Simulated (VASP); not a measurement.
## RbCl: single point with PBEsol+D3(BJ)

The system is RbCl.

```xyz
2
Lattice="0.0000 3.3382 3.3382 3.3382 0.0000 3.3382 3.3382 3.3382 0.0000" Properties=species:S:1:pos:R:3 pbc="T T T"
Rb    0.0000    0.0000    0.0000
Cl    3.3382    3.3382    3.3382
```

This cell differs from its parent crystal: volume scaled by 1.06.

```json
{"Program": "VASP 6.6.1", "Task": "single point", "Functional": "PBEsol", "Dispersion": "D3(BJ)", "Potentials or basis": "VASP PAW PBE potentials, release 64 (Rb_sv, Cl)", "Cutoff": "500 eV", "k mesh": "7 × 7 × 7", "Occupations": "fermi-dirac, width 0.05 eV", "Spin": "no spin polarisation"}
```

- Pressure: -1.7 GPa
- Band gap on the k mesh: 4.72 eV, direct
- Dispersion energy per atom: -0.180 eV

Levels at points of the mesh, in eV from the valence-band top:
```
           k point  band 5  band 6  band 7  band 8  band 9  band 10  band 11  band 12
(0.00, 0.00, 0.00)   -8.04    0.00    0.00    0.00    4.72     7.88     7.88     7.88
```

Wall time 49 s on 1 thread of AMD EPYC 7R13, with other jobs on the host, peak memory 0.18 GiB.

Caveat: the PAW data sets were made with another functional, which shifts forces and pressure a little. A k mesh can miss the band edges.
